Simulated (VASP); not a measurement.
# Sc2AlN2 (P3m1) in VASP: further runs

Sc2AlN2 is run at these levels: PBE; tasks: single point, relaxation of cell and atoms.

Program: VASP 6.6.1. These are calculated values, not measurements. Logs are shortened: lines on timing, memory, paths and dates and some standing lists are left out, and cuts for length are marked.

**1. The cell of the first run**

It takes space group P3m1 (No. 156, trigonal). The conventional cell has a = 3.116 Å, b = 3.116 Å, c = 7.576 Å, α = 90.00°, β = 90.00°, γ = 120.00°. Within 2.9 Å of Sc (site symmetry 3m) lie 6 N at 2.19 to 2.41 Å and 1 Al at 2.61 Å. Sc (site symmetry 3m) has 3 N at 2.20 Å within 2.9 Å. Al (site symmetry 3m) has 3 N at 2.06 Å and 1 Sc at 2.61 Å within 2.7 Å. Within 2.7 Å of N (site symmetry 3m) lie 3 Al at 2.06 Å and 3 Sc at 2.41 Å. N (site symmetry 3m) has 6 Sc at 2.19 to 2.20 Å within 2.9 Å.

The cell was generated, and may not be a known phase.

**2. Single point, PBE**

Contents of INCAR:

```
SYSTEM = Sc2AlN2
  PREC = Accurate
  ENCUT = 600
  EDIFF = 1E-6
  ISMEAR = 0
  SIGMA = 0.1
  LREAL = .False.
  LASPH = .True.
  NELM = 120
  ALGO = Normal
  ISIF = 2
  LWAVE = .False.
  LCHARG = .True.
  GGA = PE
  LELF = .True.
  LVHAR = .True.
  NBANDS = 26
  GGA_COMPAT = .False.
```

Contents of KPOINTS:

```
regular mesh
0
Gamma
  6 6 2
  0 0 0
```

Contents of POSCAR:

```
Sc2AlN2
1.0
    3.1161129189      0.0000000000      0.0000000000
   -1.5580564595      2.6986329489      0.0000000000
    0.0000000000      0.0000000000      7.5761662851
Sc Al N
2 1 2
Direct
    0.3333333333      0.6666666667      0.6186117953
    0.0000000000      0.0000000000      0.9502370447
    0.3333333333      0.6666666667      0.2734593923
    0.0000000000      0.0000000000      0.4067298151
    0.6666666667      0.3333333333      0.7834854227
```

Potentials or basis: VASP PAW PBE potentials, release 64 (Sc_sv, Al, N).

Started as:

```console
$ cat potpaw_PBE.64/Sc_sv/POTCAR potpaw_PBE.64/Al/POTCAR potpaw_PBE.64/N/POTCAR > POTCAR
$ mpirun -np 1 vasp_std > vasp.out
```

OUTCAR:

```text
SYSTEM = Sc2AlN2
   PREC = Accurate
   ENCUT = 600
   EDIFF = 1E-6
   ISMEAR = 0
   LREAL = .False.
   LASPH = .True.
   NELM = 120
   ISIF = 2
   GGA = PE

 ion  position               nearest neighbor table
   1  0.333  0.667  0.619-   5 2.19   5 2.19   5 2.19   4 2.41   4 2.41   4 2.41   3 2.61   2 3.09
                             2 3.09   2 3.09
   2  0.000  0.000  0.950-   5 2.20   5 2.20   5 2.20   3 3.04   3 3.04   3 3.04   1 3.09   1 3.09
                             1 3.09
   3  0.333  0.667  0.273-   4 2.06   4 2.06   4 2.06   1 2.61   2 3.04   2 3.04   2 3.04
   4  0.000  0.000  0.407-   3 2.06   3 2.06   3 2.06   1 2.41   1 2.41   1 2.41
   5  0.667  0.333  0.783-   1 2.19   1 2.19   1 2.19   2 2.20   2 2.20   2 2.20

  LATTYP: Found a hexagonal cell.
 ALAT       =     3.1161129189
 C/A-ratio  =     2.4312874669

  Lattice vectors:

 A1 = (   3.1161129189,   0.0000000000,   0.0000000000)
 A2 = (  -1.5580564595,   2.6986329489,   0.0000000000)
 A3 = (   0.0000000000,   0.0000000000,   7.5761662851)

Analysis of symmetry for initial positions (statically):
=====================================================================
 Subroutine PRICEL returns:
 Original cell was already a primitive cell.

 Routine SETGRP: Setting up the symmetry group for a
 hexagonal supercell.

 Subroutine GETGRP returns: Found  6 space group operations
 (whereof  6 operations were pure point group operations)
 out of a pool of 24 trial point group operations.

The static configuration has the point symmetry C_3v.

Analysis of symmetry for dynamics (positions and initial velocities):
=====================================================================
 Subroutine PRICEL returns:
 Original cell was already a primitive cell.

 Routine SETGRP: Setting up the symmetry group for a
 hexagonal supercell.

 Subroutine GETGRP returns: Found  6 space group operations
 (whereof  6 operations were pure point group operations)
 out of a pool of 24 trial point group operations.

The dynamic configuration has the point symmetry C_3v.

 Subroutine INISYM returns: Found  6 space group operations
 (whereof  6 operations are pure point group operations),
 and found     1 'primitive' translations

----------------------------------------------------------------------------------------

                                     Primitive cell

  volume of cell :      63.7098

  direct lattice vectors                    reciprocal lattice vectors
     3.116112919  0.000000000  0.000000000     0.320912633  0.185278995  0.000000000
    -1.558056459  2.698632949  0.000000000     0.000000000  0.370557990  0.000000000
     0.000000000  0.000000000  7.576166285     0.000000000  0.000000000  0.131992879

  length of vectors
     3.116112919  3.116112919  7.576166285     0.370557990  0.370557990  0.131992879

  position of ions in fractional coordinates (direct lattice)
     0.333333333  0.666666667  0.618611795
     0.000000000  0.000000000  0.950237045
     0.333333333  0.666666667  0.273459392
     0.000000000  0.000000000  0.406729815
     0.666666667  0.333333333  0.783485423

  ion indices of the primitive-cell ions
   primitive index   ion index
                 1           1
                 2           2
                 3           3
                 4           4
                 5           5

----------------------------------------------------------------------------------------

 KPOINTS: regular mesh

Automatic generation of k-mesh.
 Grid dimensions read from file:
 generate k-points for:    6    6    2

 Generating k-lattice:

  Cartesian coordinates                     Fractional coordinates (reciprocal lattice)
     0.053485439  0.030879832  0.000000000     0.166666667  0.000000000  0.000000000
     0.000000000  0.061759665  0.000000000     0.000000000  0.166666667  0.000000000
     0.000000000  0.000000000  0.065996440     0.000000000  0.000000000  0.500000000

  Length of vectors
     0.061759665  0.061759665  0.065996440

  Shift w.r.t. Gamma in fractional coordinates (k-lattice)
     0.000000000  0.000000000  0.000000000

 Subroutine IBZKPT returns following result:
 ===========================================

 Found     14 irreducible k-points:

 Following reciprocal coordinates:
            Coordinates               Weight
  0.000000  0.000000  0.000000      1.000000
  0.166667  0.000000  0.000000      6.000000
  0.333333  0.000000  0.000000      6.000000
  0.500000  0.000000  0.000000      3.000000
  0.166667  0.166667  0.000000      6.000000
  0.333333  0.166667  0.000000     12.000000
  0.333333  0.333333  0.000000      2.000000
  0.000000  0.000000  0.500000      1.000000
  0.166667  0.000000  0.500000      6.000000
  0.333333  0.000000  0.500000      6.000000
  0.500000  0.000000  0.500000      3.000000
  0.166667  0.166667  0.500000      6.000000
  0.333333  0.166667  0.500000     12.000000
  0.333333  0.333333  0.500000      2.000000
   k-points           NKPTS =     14   k-points in BZ     NKDIM =     14   number of bands    NBANDS=     26
   number of dos      NEDOS =    301   number of ions     NIONS =      5
   total plane-waves  NPLWV =  50176
   dimension x,y,z NGX =    28 NGY =   28 NGZ =   64
   dimension x,y,z NGXF=    56 NGYF=   56 NGZF=  128
   ions per type =               2   1   2
   NGX,Y,Z   is equivalent  to a cutoff of  14.94, 14.94, 14.04 a.u.
   NGXF,Y,Z  is equivalent  to a cutoff of  29.88, 29.88, 28.09 a.u.
 SYSTEM =  Sc2AlN2
   PREC   = accura    normal or accurate (medium, high low for compatibility)
   ISTART =      0    job   : 0-new  1-cont  2-samecut
   ICHARG =      2    charge: 1-file 2-atom 10-const
   ISPIN  =      1    spin polarized calculation?
   LNONCOLLINEAR =      F non collinear calculations
   LSORBIT =      F    spin-orbit coupling
   LASPH  =      T    aspherical Exc in radial PAW
   ENCUT  =  600.0 eV  44.10 Ry    6.64 a.u.   6.22  6.22 15.13*2*pi/ulx,y,z
   NELM   =    120;   NELMIN=  2; NELMDL= -5     # of ELM steps
   EDIFF  = 0.1E-05   stopping-criterion for ELM
   LREAL  =      F    real-space projection
   EDIFFG = 0.1E-04   stopping-criterion for IOM
   NSW    =      0    number of steps for IOM
   IBRION =     -1    ionic relax: 0-MD 1-quasi-New 2-CG
   NFREE  =      0    steps in history (QN), initial steepest desc. (CG)
   ISIF   =      2    stress and relaxation
   ISYM   =      2    0-nonsym 1-usesym 2-fastsym
   POTIM  = 0.5000    time-step for ionic-motion
   TEBEG  =    0.0;   TEEND  =   0.0 temperature during run
   PSTRESS=    0.0 pullay stress
   NELECT =      35.0000    total number of electrons
   NUPDOWN=      -1.0000    fix difference up-down
   EMIN   =  10.00;   EMAX   =-10.00  energy-range for DOS
   EFERMI =   0.00;   METHOD = LEGACY
   ISMEAR =     0;   SIGMA  =   0.10  broadening in eV -4-tet -1-fermi 0-gaus
   EFERMI_NEDOS =   21; number of points for ismear=-14 and -15
   IALGO  =     38    algorithm
   IMIX   =      4    mixing-type and parameters
     AMIX     =   0.40;   BMIX     =  1.00
     AMIX_MAG =   1.60;   BMIX_MAG =  1.00
  volume/ion in A,a.u.               =      12.74        85.99
  Fermi-wavevector in a.u.,A,eV,Ry     =   1.340794  2.533733 24.459577  1.797728
  Thomas-Fermi vector in A             =   2.469079
   LORBIT       =      0    0 simple, 1 ext, 2 COOP (PROOUT), +10 PAW based schemes
   GGA     = PE    functional components
   LHFCALC =     F    Hartree Fock is set to
   AEXX    =    0.0000 exact exchange contribution
   IVDW    =     0    specifies the selected vdW correction
   LEPSILON=     F    determine dielectric tensor
   LRPA    =     F    only Hartree local field effects (RPA)
 non-spin polarized calculation
 Gauss-broadening in eV      SIGMA  =   0.10
  energy-cutoff  :      600.00
  volume of cell :       63.71
 maximum number of plane-waves:      2142
 NGX is ok and might be reduce to    28

 number of electron      34.9999999 magnetization

 Free energy of the ion-electron system (eV)
  ---------------------------------------------------
  ext. energy  EPLUGINS =         0.00000000
  ---------------------------------------------------
  free energy    TOTEN  =       -39.42319747 eV

  energy without entropy =      -39.40959454  energy(sigma->0) =      -39.41639601

 E-fermi :   6.6497     XC(G=0): -11.2856

 val. band max:        6.6290740432   @ k =   0.3333   0.3333   0.0000
 cond. band min:       6.6845945212   @ k =   0.3333   0.1667   0.0000
 fundamental gap:      0.0555204779
 Fermi energy:         6.6496900929

 k-point     1 :       0.0000    0.0000    0.0000
  band No.  band energies     occupation
      1     -42.4553      2.00000
      2     -42.3100      2.00000
      3     -21.4331      2.00000
      4     -20.9503      2.00000
      5     -20.8582      2.00000
      6     -20.8582      2.00000
[... 18 lines left out ...]
     25      10.0331      0.00000
     26      10.8097      0.00000

 k-point     2 :       0.1667    0.0000    0.0000
  band No.  band energies     occupation
      1     -42.4338      2.00000
      2     -42.2927      2.00000
      3     -21.3886      2.00000
      4     -21.0318      2.00000
      5     -20.9192      2.00000
      6     -20.8930      2.00000
[... 18 lines left out ...]
     25      10.5507      0.00000
     26      11.3271      0.00000

 k-point     3 :       0.3333    0.0000    0.0000
  band No.  band energies     occupation
      1     -42.3905      2.00000
      2     -42.2579      2.00000
      3     -21.3770      2.00000
      4     -21.2547      2.00000
      5     -21.0547      2.00000
      6     -20.9614      2.00000
[... 282 lines left out ...]
 k-point    13 :       0.3333    0.1667    0.5000
  band No.  band energies     occupation
      1     -42.3687      2.00000
      2     -42.2405      2.00000
      3     -21.4138      2.00000
      4     -21.2663      2.00000
      5     -21.1022      2.00000
      6     -21.0461      2.00000
[... 18 lines left out ...]
     25      11.1851      0.00000
     26      11.7900      0.00000

 k-point    14 :       0.3333    0.3333    0.5000
  band No.  band energies     occupation
      1     -42.3578      2.00000
      2     -42.2317      2.00000
      3     -21.3231      2.00000
      4     -21.2781      2.00000
      5     -21.2035      2.00000
      6     -21.0739      2.00000
[... 18 lines left out ...]
     25      11.7826      0.00000
     26      12.2239      0.00000

------------------------ aborting loop because EDIFF is reached ----------------------------------------

  FORCE on cell =-STRESS in cart. coord.  units (eV):
  Direction    XX          YY          ZZ          XY          YZ          ZX
  --------------------------------------------------------------------------------------
  -------------------------------------------------------------------------------------
  Total        0.1847951      0.1847951      0.1614856     -0.0000000     -0.0000000     -0.0000000
  in kB        4.6472332      4.6472332      4.0610446     -0.0000000     -0.0000000     -0.0000000
  external PRESSURE =       4.4518370 kB  Pullay stress =       0.0000000 kB

 VOLUME and BASIS-vectors are now :
 -----------------------------------------------------------------------------
  energy-cutoff  :      600.00
  volume of cell :       63.71
      direct lattice vectors                 reciprocal lattice vectors
     3.116112919  0.000000000  0.000000000     0.320912633  0.185278995  0.000000000
    -1.558056459  2.698632949  0.000000000     0.000000000  0.370557990  0.000000000
     0.000000000  0.000000000  7.576166285     0.000000000  0.000000000  0.131992879

 POSITION                                       TOTAL-FORCE (eV/Angst)
 -----------------------------------------------------------------------------------
     -0.00000      1.79909      4.68671        -0.000000      0.000000     -0.026584
      0.00000      0.00000      7.19915         0.000000     -0.000000      0.062940
     -0.00000      1.79909      2.07177         0.000000     -0.000000      0.027057
      0.00000      0.00000      3.08145         0.000000     -0.000000     -0.062343
      1.55806      0.89954      5.93582         0.000000     -0.000000     -0.001070
 -----------------------------------------------------------------------------------
    total drift:                                0.000000     -0.000000      0.000242

  FREE ENERGIE OF THE ION-ELECTRON SYSTEM (eV)
  ---------------------------------------------------
  free  energy   TOTEN  =       -39.4231974732 eV

  energy  without entropy=      -39.4095945416  energy(sigma->0) =      -39.41639601
```

Wall time 52 s (1 thread of Intel Xeon 8481C, shared host); peak memory 0.22 GiB.

Results:

* Free energy: -39.4232 eV
* Pressure: 0.4 GPa
* Largest force: 0.063 eV/Å
* Band gap on the k mesh: zero (an odd number of electrons rules out a gap without spin polarisation)

Forces in eV/Å, atoms in the order of the input:
```
Sc   0.000  0.000 -0.027
Sc   0.000  0.000  0.063
Al   0.000  0.000  0.027
N    0.000  0.000 -0.062
N    0.000  0.000 -0.001
```

Caveat: the k points lie up to 0.41 Å⁻¹ apart, too coarse for converged energies and pressures of a metal.

**3. Relaxation of cell and atoms, PBE**

This run uses another cell than the first one, of 12.62 Å³/atom.

Contents of INCAR:

```
SYSTEM = Sc2AlN2
PREC     = Accurate       ! precision mode
ENCUT    = 600            ! plane-wave cutoff, eV
EDIFF    = 1E-7           ! SCF threshold, eV
ISMEAR   = 0              ! smearing method
SIGMA    = 0.1            ! smearing width, eV
LREAL    = .False.        ! projectors in reciprocal space
LASPH    = .True.         ! aspherical terms in the spheres
NELM     = 120            ! most SCF steps
ALGO     = Normal         ! electronic algorithm
ISIF     = 3              ! what is computed and relaxed
LWAVE    = .False.        ! write WAVECAR
LCHARG   = .False.        ! write CHGCAR
GGA      = PE             ! functional
IBRION   = 2              ! ionic algorithm
NSW      = 90             ! ionic steps
EDIFFG   = -0.04          ! ionic threshold
GGA_COMPAT= .False.      
NELMIN   = 4
```

KPOINTS is that of step 2.

Contents of POSCAR:

```
Sc2AlN2
1.0
    3.1156695602      0.0000000000      0.0000000000
   -1.5578347801      2.6982489889      0.0000000000
    0.0000000000      0.0000000000      7.5060910286
Sc Al N
2 1 2
Direct
    0.3333333333      0.6666666667      0.6179923074
    0.0000000000      0.0000000000      0.9524023486
    0.3333333333      0.6666666667      0.2713351758
    0.0000000000      0.0000000000      0.4074867753
    0.6666666667      0.3333333333      0.7833068630
```

Potentials or basis: VASP PAW PBE potentials, release 64 (Sc_sv, Al, N).

Started as:

```console
$ cat potpaw_PBE.64/Sc_sv/POTCAR potpaw_PBE.64/Al/POTCAR potpaw_PBE.64/N/POTCAR > POTCAR
$ mpirun -np 1 vasp_std > vasp.out
```

It took 79 s on 1 thread of Intel Xeon (Emerald Rapids), shared host; peak memory 0.22 GiB.

The run converged. Its results:

| Item | Value |
| --- | --- |
| Free energy | -39.4231 eV |
| Relaxed volume | 12.77 Å³/atom |
| Relaxed cell | a = 3.119 Å, b = 3.119 Å, c = 7.577 Å, α = 90.00°, β = 90.00°, γ = 120.00° |
| Space group after relaxing (to 0.1 Å) | P3m1 (No. 156) |
| Energy gained by relaxing | 1.7 meV/atom |
| Ionic steps | 4 |
| Pressure after relaxing | 0.0 GPa |
| Largest force after relaxing | 0.031 eV/Å |
| Band gap on the k mesh | zero (an odd number of electrons rules out a gap without spin polarisation) |

Forces in eV/Å, atoms in the order of the input:
```
Sc   0.000  0.000  0.024
Sc   0.000  0.000 -0.019
Al   0.000  0.000  0.031
N    0.000  0.000 -0.007
N    0.000  0.000 -0.029
```

The path:
| step | energy change (eV) | largest force (eV/Å) | pressure (GPa) | volume (Å³) |
| --- | --- | --- | --- | --- |
| 1 | 0.0000 | 0.1829 | 1.53 | 63.10 |
| 2 | -0.0057 | 0.1681 | -1.15 | 64.21 |
| 3 | -0.0065 | 0.1610 | -0.47 | 63.92 |
| 4 | -0.0087 | 0.0315 | 0.01 | 63.83 |

Final structure:
```xyz
5
Lattice="3.1190 0.0000 0.0000 -1.5595 2.7011 0.0000 0.0000 0.0000 7.5768" Properties=species:S:1:pos:R:3 pbc="T T T"
Sc    0.0000    1.8008    4.6871
Sc    0.0000    0.0000    7.2062
Al    0.0000    1.8008    2.0700
N     0.0000    0.0000    3.0742
N     1.5595    0.9004    5.9392
```

Levels at points of the mesh, in eV from the Fermi level:
```
           k point  band 14  band 15  band 16  band 17  band 18  band 19  band 20  band 21
(0.00, 0.00, 0.00)    -3.11    -2.43    -1.87    -1.87     1.20     1.87     1.87     2.47
(0.50, 0.00, 0.00)    -3.70    -3.46    -2.68    -1.49    -0.69     1.01     2.30     3.41
(0.00, 0.00, 0.50)    -3.13    -1.85    -1.85    -1.18     0.64     1.87     1.87     2.35
(0.50, 0.00, 0.50)    -3.51    -3.41    -2.75    -1.50    -0.80     0.96     2.28     3.66
```

Caveat: the k points lie up to 0.41 Å⁻¹ apart in the final cell, too coarse for converged energies and pressures of a metal.

The gap in the log of VASP goes by the Fermi energy; the results here count the filled bands.